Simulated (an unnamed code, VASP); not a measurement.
One calculation of Bi, two programs

The input INCAR:

```
SYSTEM = Bi
  PREC = Accurate
  ENCUT = 600
  EDIFF = 1E-6
  ISMEAR = -1
  SIGMA = 0.1
  LREAL = .False.
  LASPH = .True.
  NELM = 80
  ALGO = Normal
  ISIF = 3
  LWAVE = .False.
  LCHARG = .False.
  GGA = CA
  IBRION = 2
  NSW = 80
  EDIFFG = -0.01
```

File KPOINTS:

```
regular mesh
0
Gamma
  11 11 11
  0 0 0
```

The input POSCAR:

```
Bi
1.0
    0.0000000000      2.5158775227      2.5158775227
    2.5158775227      0.0000000000      2.5158775227
    2.5158775227      2.5158775227      0.0000000000
Bi
1
Direct
    0.0000000000      0.0000000000      0.0000000000
```

Input for the unnamed code:

```yaml
crystal:
  lattice:
    - [0.0, 2.5158775227, 2.5158775227]
    - [2.5158775227, 0.0, 2.5158775227]
    - [2.5158775227, 2.5158775227, 0.0]
  atoms:
    - { symbol: Bi, position: [0.0, 0.0, 0.0] }
hamiltonian:
  xc: lda
  pseudopotentials:
    kind: paw
    paw:
      Bi: "pseudopotentials/Bi.paw"
basis:
  ecutwfc: 420
  fft_grid_basis: typed
kpoints:
  mp_grid: { grid: [11, 11, 11], shift: [0, 0, 0] }
magnetization:
  spin_polarized: false
scf:
  occupations: { method: fermi_dirac, width: 0.1 }
relax:
  max_steps: 60
  f_tol: 0.01
  cell: {}
```

Alike in both runs: task relaxation of cell and atoms; functional LDA; k mesh 11 × 11 × 11; occupations fermi-dirac, width 0.1 eV; no spin polarisation.

```csv
,VASP,unnamed code
version,VASP 6.6.1,unnamed code
potentials or method,"VASP PAW LDA potentials, release 64 (Bi_d), cutoff 600 eV","plane waves (420 eV) with PAW, scalar-relativistic"
valence electrons in the cell,15,15
```

|  | VASP | unnamed code | unnamed code less VASP |
| --- | --- | --- | --- |
| relaxed volume (Å³/atom) | 29.59 | 29.53 | -0.058 |
| relaxed cell length with the largest relative difference (Å) | 3.472 | 3.470 | -0.0023 |

LDA's correlation is that of Perdew and Zunger in VASP and of Perdew and Wang (1992) in the unnamed code.

Neither program's run includes spin-orbit coupling.

Run times:

|  | unnamed code | VASP |
| --- | --- | --- |
| wall time | 1.5 s | not given |
| run on | 2 threads | 1 core |
| processor | AMD EPYC 9R45 (Zen 5) | Intel Xeon Platinum 8488C (Sapphire Rapids) |
| launch command | not recorded | `mpirun -np 1 vasp_std > vasp.out` |

Each run was timed once on a shared host, so it is rough. The unnamed code's time covers its whole relaxation, of 5 steps. The unnamed code was a development build. These times show the scale of the cost.
